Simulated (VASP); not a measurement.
Set up this calculation in VASP 6.6.1, as the native input.

| Item | Value |
| --- | --- |
| Task | single point |
| Functional | PBE |
| Potentials or basis | VASP PAW PBE potentials, release 64 (Mn_pv, Ru_pv, Se) |
| Cutoff | 520 eV |
| k mesh | 3 × 3 × 3 |
| Occupations | gaussian, width 0.15 eV |
| Spin | collinear spin, ferromagnetic start |
| Starting moments | [4.0, 4.0, 1.0, 0.0, 0.0, 0.0, 0.0] μB |
| Dipole correction | no |
| Further INCAR settings | ALGO = Normal; EDIFF = 1e-06; NBANDS = 45 |

The structure of Mn2RuSe4 lies in POSCAR:

```
Mn2RuSe4
1.0
   -4.2981792962      4.2981792962      2.0082831941
    4.2981792962     -4.2981792962      2.0082831941
    4.2981792962      4.2981792962     -2.0082831941
Mn Ru Se
2 1 4
Direct
    0.5000000000      0.0000000000      0.5000000000
    0.0000000000      0.5000000000      0.5000000000
    0.0000000000      0.0000000000      0.0000000000
    0.5000000000      0.2737431010      0.7737431010
    0.5000000000      0.7262568990      0.2262568990
    0.2737431010      0.5000000000      0.7737431010
    0.7262568990      0.5000000000      0.2262568990
```

The cell was generated, and may not be a known phase.

These files were run (other wordings do the same):

INCAR

```
ALGO = Normal ; EDIFF = 1E-6
ENCUT = 520 ; GGA = PE
ISIF = 2 ; ISMEAR = 0
ISPIN = 2 ; LASPH = True
LCHARG = False ; LMAXMIX = 4
LORBIT = 11 ; LREAL = False
LWAVE = False ; MAGMOM = 4 4 1 0 0 0 0
NBANDS = 45 ; NELM = 150
PREC = Accurate ; SIGMA = 0.15
```

KPOINTS

```
k-points
0
Gamma
  3 3 3
```

Potentials or basis: VASP PAW PBE potentials, release 64 (Mn_pv, Ru_pv, Se).

The run is started by

```bash
$ cat potpaw_PBE.64/Mn_pv/POTCAR potpaw_PBE.64/Ru_pv/POTCAR potpaw_PBE.64/Se/POTCAR > POTCAR
$ mpirun -np 1 vasp_std > vasp.out
```

Results of the run:

```yaml
Pressure: 0.8 GPa
Largest_force: 0.084 eV/Å
Net_moment: 4.96 μB per cell
Site_moments: Mn +1.95; Ru +0.74; Se -0.01 μB
Valence_electrons_inside_the_program's_atomic_spheres: Mn 12.03; Ru 12.31; Se 3.75
```

Caveat: the k points lie up to 0.58 Å⁻¹ apart; atoms lie so close that the PAW spheres overlap strongly, which falsifies energies and pressures; the run started ferromagnetic, and an antiferromagnetic order may lie lower in energy.

Wall time 95 s on 1 thread of Intel(R) Xeon(R) 6975P-C (Granite Rapids), with other jobs on the host, peak memory 0.42 GiB.
